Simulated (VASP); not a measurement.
# Ag (P4/mmm) in VASP: single point with PBEsol

Aim: the single point of Ag with PBEsol.

Everything below comes from runs of VASP 6.6.1. Logs are shortened: lines on timing, memory, paths and dates and some standing lists are left out, and cuts for length are marked.

## Step 1: The cell of the first run

It takes space group P4/mmm (No. 123, tetragonal). Conventional cell: a = 3.808 Å, b = 3.808 Å, c = 3.818 Å, α = 90.00°, β = 90.00°, γ = 90.00°. Within 5.0 Å of Ag (site symmetry 4/mmm) lie 6 Ag at 3.81 to 3.82 Å.

This isn't the form of Ag at room conditions, which is fcc.

## Step 2: Single point, PBEsol

INCAR

```
PREC = Accurate
ENCUT = 500
EDIFF = 1E-6
ISMEAR = -1
SIGMA = 0.15
LREAL = False
LASPH = True
NELM = 120
ALGO = Normal
ISIF = 2
LWAVE = False
LCHARG = True
GGA = PS
LELF = True
LVHAR = True
NBANDS = 12
GGA_COMPAT = False
```

KPOINTS

```
regular mesh
0
Gamma
  8 8 8
```

POSCAR

```
Ag
1.0
    3.8079889700      0.0000000000      0.0000000000
    0.0000000000      3.8079889700      0.0000000000
    0.0000000000      0.0000000000      3.8182807400
Ag
1
Direct
    0.0000000000      0.0000000000      0.0000000000
```

Potentials or basis: VASP PAW PBE potentials, release 64 (Ag).

The run is started by

```
> cat potpaw_PBE.64/Ag/POTCAR > POTCAR
> mpirun -np 1 vasp_std > vasp.out
```

OUTCAR:

```text
PREC = Accurate
   ENCUT = 500
   EDIFF = 1E-6
   ISMEAR = -1
   LREAL = False
   LASPH = True
   NELM = 120
   ISIF = 2
   GGA = PS

 ion  position               nearest neighbor table
   1  0.000  0.000  0.000-

  LATTYP: Found a simple tetragonal cell.
 ALAT       =     3.8079889700
 C/A-ratio  =     1.0027026785

  Lattice vectors:

 A1 = (   3.8079889700,   0.0000000000,   0.0000000000)
 A2 = (   0.0000000000,   3.8079889700,   0.0000000000)
 A3 = (   0.0000000000,   0.0000000000,   3.8182807400)

Analysis of symmetry for initial positions (statically):
=====================================================================
 Subroutine PRICEL returns:
 Original cell was already a primitive cell.

 Routine SETGRP: Setting up the symmetry group for a
 simple tetragonal supercell.

 Subroutine GETGRP returns: Found 16 space group operations
 (whereof 16 operations were pure point group operations)
 out of a pool of 16 trial point group operations.

The static configuration has the point symmetry D_4h.

Analysis of symmetry for dynamics (positions and initial velocities):
=====================================================================
 Subroutine PRICEL returns:
 Original cell was already a primitive cell.

 Routine SETGRP: Setting up the symmetry group for a
 simple tetragonal supercell.

 Subroutine GETGRP returns: Found 16 space group operations
 (whereof 16 operations were pure point group operations)
 out of a pool of 16 trial point group operations.

The dynamic configuration has the point symmetry D_4h.

 Subroutine INISYM returns: Found 16 space group operations
 (whereof 16 operations are pure point group operations),
 and found     1 'primitive' translations

----------------------------------------------------------------------------------------

                                     Primitive cell

  volume of cell :      55.3680

  direct lattice vectors                    reciprocal lattice vectors
     3.807988970  0.000000000  0.000000000     0.262605803  0.000000000  0.000000000
     0.000000000  3.807988970  0.000000000     0.000000000  0.262605803  0.000000000
     0.000000000  0.000000000  3.818280740     0.000000000  0.000000000  0.261897977

  length of vectors
     3.807988970  3.807988970  3.818280740     0.262605803  0.262605803  0.261897977

  position of ions in fractional coordinates (direct lattice)
     0.000000000  0.000000000  0.000000000

  ion indices of the primitive-cell ions
   primitive index   ion index
                 1           1

----------------------------------------------------------------------------------------

 KPOINTS: regular mesh

Automatic generation of k-mesh.
 Grid dimensions read from file:
 generate k-points for:    8    8    8

 Generating k-lattice:

  Cartesian coordinates                     Fractional coordinates (reciprocal lattice)
     0.032825725  0.000000000  0.000000000     0.125000000  0.000000000  0.000000000
     0.000000000  0.032825725  0.000000000     0.000000000  0.125000000  0.000000000
     0.000000000  0.000000000  0.032737247     0.000000000  0.000000000  0.125000000

  Length of vectors
     0.032825725  0.032825725  0.032737247

  Shift w.r.t. Gamma in fractional coordinates (k-lattice)
     0.000000000  0.000000000  0.000000000

 Subroutine IBZKPT returns following result:
 ===========================================

 Found     75 irreducible k-points:

 Following reciprocal coordinates:
            Coordinates               Weight
  0.000000  0.000000  0.000000      1.000000
  0.125000  0.000000  0.000000      4.000000
  0.250000  0.000000  0.000000      4.000000
  0.375000  0.000000  0.000000      4.000000
  0.500000  0.000000  0.000000      2.000000
  0.125000  0.125000  0.000000      4.000000
[... 16 lines left out ...]
  0.375000  0.125000  0.125000     16.000000
  0.500000  0.125000  0.125000      8.000000
 [... further k-points ...]
   k-points           NKPTS =     75   k-points in BZ     NKDIM =     75   number of bands    NBANDS=     12
   number of dos      NEDOS =    301   number of ions     NIONS =      1
   total plane-waves  NPLWV =  21952
   dimension x,y,z NGX =    28 NGY =   28 NGZ =   28
   dimension x,y,z NGXF=    56 NGYF=   56 NGZF=   56
   ions per type =               1
   NGX,Y,Z   is equivalent  to a cutoff of  12.22, 12.22, 12.19 a.u.
   NGXF,Y,Z  is equivalent  to a cutoff of  24.45, 24.45, 24.38 a.u.
 SYSTEM =  unknown system
   PREC   = accura    normal or accurate (medium, high low for compatibility)
   ISTART =      0    job   : 0-new  1-cont  2-samecut
   ICHARG =      2    charge: 1-file 2-atom 10-const
   ISPIN  =      1    spin polarized calculation?
   LNONCOLLINEAR =      F non collinear calculations
   LSORBIT =      F    spin-orbit coupling
   LASPH  =      T    aspherical Exc in radial PAW
   ENCUT  =  500.0 eV  36.75 Ry    6.06 a.u.   6.94  6.94  6.96*2*pi/ulx,y,z
   NELM   =    120;   NELMIN=  2; NELMDL= -5     # of ELM steps
   EDIFF  = 0.1E-05   stopping-criterion for ELM
   LREAL  =      F    real-space projection
   EDIFFG = 0.1E-04   stopping-criterion for IOM
   NSW    =      0    number of steps for IOM
   IBRION =     -1    ionic relax: 0-MD 1-quasi-New 2-CG
   NFREE  =      0    steps in history (QN), initial steepest desc. (CG)
   ISIF   =      2    stress and relaxation
   ISYM   =      2    0-nonsym 1-usesym 2-fastsym
   POTIM  = 0.5000    time-step for ionic-motion
   TEBEG  =    0.0;   TEEND  =   0.0 temperature during run
   PSTRESS=    0.0 pullay stress
   NELECT =      11.0000    total number of electrons
   NUPDOWN=      -1.0000    fix difference up-down
   EMIN   =  10.00;   EMAX   =-10.00  energy-range for DOS
   EFERMI =   0.00;   METHOD = LEGACY
   ISMEAR =    -1;   SIGMA  =   0.15  broadening in eV -4-tet -1-fermi 0-gaus
   EFERMI_NEDOS =   21; number of points for ismear=-14 and -15
   IALGO  =     38    algorithm
   IMIX   =      4    mixing-type and parameters
     AMIX     =   0.40;   BMIX     =  1.00
     AMIX_MAG =   1.60;   BMIX_MAG =  1.00
  volume/ion in A,a.u.               =      55.37       373.64
  Fermi-wavevector in a.u.,A,eV,Ry     =   0.955255  1.805170 12.415481  0.912512
  Thomas-Fermi vector in A             =   2.084076
   LORBIT       =      0    0 simple, 1 ext, 2 COOP (PROOUT), +10 PAW based schemes
   GGA     = PS    functional components
   LHFCALC =     F    Hartree Fock is set to
   AEXX    =    0.0000 exact exchange contribution
   IVDW    =     0    specifies the selected vdW correction
   LEPSILON=     F    determine dielectric tensor
   LRPA    =     F    only Hartree local field effects (RPA)
 non-spin polarized calculation
  energy-cutoff  :      500.00
  volume of cell :       55.37
 maximum number of plane-waves:      1422
 NGX is ok and might be reduce to    28
   NGX = 13   NGY = 13   NGZ = 13

 number of electron      11.0000000 magnetization

 Free energy of the ion-electron system (eV)
  ---------------------------------------------------
  ext. energy  EPLUGINS =         0.00000000
  ---------------------------------------------------
  free energy    TOTEN  =        -1.19650114 eV

  energy without entropy =       -1.15003687  energy(sigma->0) =       -1.17326900

 E-fermi :  -0.7653     XC(G=0):  -6.6725

 val. band max:       -0.8355519122   @ k =   0.5000   0.1250   0.0000
 cond. band min:      -0.7230627577   @ k =   0.1250   0.1250   0.5000
 fundamental gap:      0.1124891545
 Fermi energy:        -0.7652692058

 k-point     1 :       0.0000    0.0000    0.0000
  band No.  band energies     occupation
      1      -4.0935      2.00000
      2      -4.0902      2.00000
      3      -3.6300      2.00000
      4      -3.6300      2.00000
      5      -3.6286      2.00000
      6      -3.1962      2.00000
      7       7.2573      0.00000
      8       7.3122      0.00000
      9       7.3122      0.00000
     10       9.1531      0.00000
     11       9.8426      0.00000
     12       9.8775      0.00000

 k-point     2 :       0.1250    0.0000    0.0000
  band No.  band energies     occupation
      1      -4.0855      2.00000
      2      -4.0512      2.00000
      3      -3.6503      2.00000
      4      -3.6488      2.00000
      5      -3.6282      2.00000
      6      -3.0305      2.00000
      7       5.6742      0.00000
      8       7.4398      0.00000
      9       7.4948      0.00000
     10       9.4677      0.00000
     11       9.9644      0.00000
     12      11.5667      0.00000

 k-point     3 :       0.2500    0.0000    0.0000
  band No.  band energies     occupation
      1      -4.0720      2.00000
      2      -3.9677      2.00000
      3      -3.6986      2.00000
      4      -3.6969      2.00000
      5      -3.6241      2.00000
      6      -2.5144      1.99998
      7       3.5384      0.00000
      8       7.9485      0.00000
      9       8.0038      0.00000
     10       9.8414      0.00000
     11      10.3053      0.00000
     12      14.1116      0.00000
[... 286 lines left out ...]
 k-point    23 :       0.3750    0.1250    0.1250
  band No.  band energies     occupation
      1      -3.9896      2.00000
      2      -3.8294      2.00000
      3      -3.7859      2.00000
      4      -3.7705      2.00000
      5      -3.6591      2.00000
      6      -1.3790      1.96712
      7       2.0309      0.00000
      8       7.1873      0.00000
      9       7.2312      0.00000
     10      10.1947      0.00000
     11      10.6532      0.00000
     12      13.1954      0.00000

 k-point    24 :       0.5000    0.1250    0.1250
  band No.  band energies     occupation
      1      -3.9838      2.00000
      2      -3.8069      2.00000
      3      -3.7972      2.00000
      4      -3.7916      2.00000
      5      -3.6566      2.00000
      6      -0.7015      0.79061
      7       1.0091      0.00001
      8       7.6732      0.00000
      9       7.7971      0.00000
     10       9.3502      0.00000
     11       9.9569      0.00000
     12      13.8454      0.00000

 [... further k-points ...]

------------------------ aborting loop because EDIFF is reached ----------------------------------------

  FORCE on cell =-STRESS in cart. coord.  units (eV):
  Direction    XX          YY          ZZ          XY          YZ          ZX
  --------------------------------------------------------------------------------------
  -------------------------------------------------------------------------------------
  Total       -1.5019702     -1.5019702     -1.4764718      0.0000000     -0.0000000      0.0000000
  in kB      -43.4622968    -43.4622968    -42.7244549      0.0000000     -0.0000000      0.0000000
  external PRESSURE =     -43.2163495 kB  Pullay stress =       0.0000000 kB

 VOLUME and BASIS-vectors are now :
 -----------------------------------------------------------------------------
  energy-cutoff  :      500.00
  volume of cell :       55.37
      direct lattice vectors                 reciprocal lattice vectors
     3.807988970  0.000000000  0.000000000     0.262605803  0.000000000  0.000000000
     0.000000000  3.807988970  0.000000000     0.000000000  0.262605803  0.000000000
     0.000000000  0.000000000  3.818280740     0.000000000  0.000000000  0.261897977

 POSITION                                       TOTAL-FORCE (eV/Angst)
 -----------------------------------------------------------------------------------
      0.00000      0.00000      0.00000         0.000000      0.000000      0.000000
 -----------------------------------------------------------------------------------
    total drift:                               -0.000000     -0.000000     -0.000000

  FREE ENERGIE OF THE ION-ELECTRON SYSTEM (eV)
  ---------------------------------------------------
  free  energy   TOTEN  =        -1.1965011369 eV

  energy  without entropy=       -1.1500368655  energy(sigma->0) =       -1.17326900
```

Run time: 18 s. Hardware: 1 thread of Intel Xeon 8481C, shared host; peak memory 0.18 GiB.

What came out:

```yaml
Free_energy: -1.1965 eV
Pressure: -4.3 GPa
Band_gap_on_the_k_mesh: zero (an odd number of electrons rules out a gap without spin polarisation)
```

Levels at points of the mesh, in eV from the Fermi level:
| k point | band 3 | band 4 | band 5 | band 6 | band 7 | band 8 |
| --- | --- | --- | --- | --- | --- | --- |
| (0.00, 0.00, 0.00) | -2.86 | -2.86 | -2.86 | -2.43 | 8.02 | 8.08 |
| (0.50, 0.00, 0.00) | -3.00 | -3.00 | -2.85 | -0.20 | 1.41 | 9.79 |
| (0.50, 0.50, 0.00) | -2.98 | -2.98 | -2.73 | 1.80 | 3.20 | 3.20 |
| (0.00, 0.00, 0.50) | -3.00 | -3.00 | -2.85 | -0.22 | 1.41 | 9.83 |
| (0.50, 0.00, 0.50) | -2.98 | -2.98 | -2.73 | 1.77 | 3.18 | 3.20 |
| (0.50, 0.50, 0.50) | -3.19 | -2.73 | -2.72 | 3.88 | 4.89 | 4.89 |

Caveat: the cell stands under tension; the PAW data sets were made with another functional, which shifts forces and pressure a little.

The gap in the log of VASP goes by the Fermi energy; the results here count the filled bands.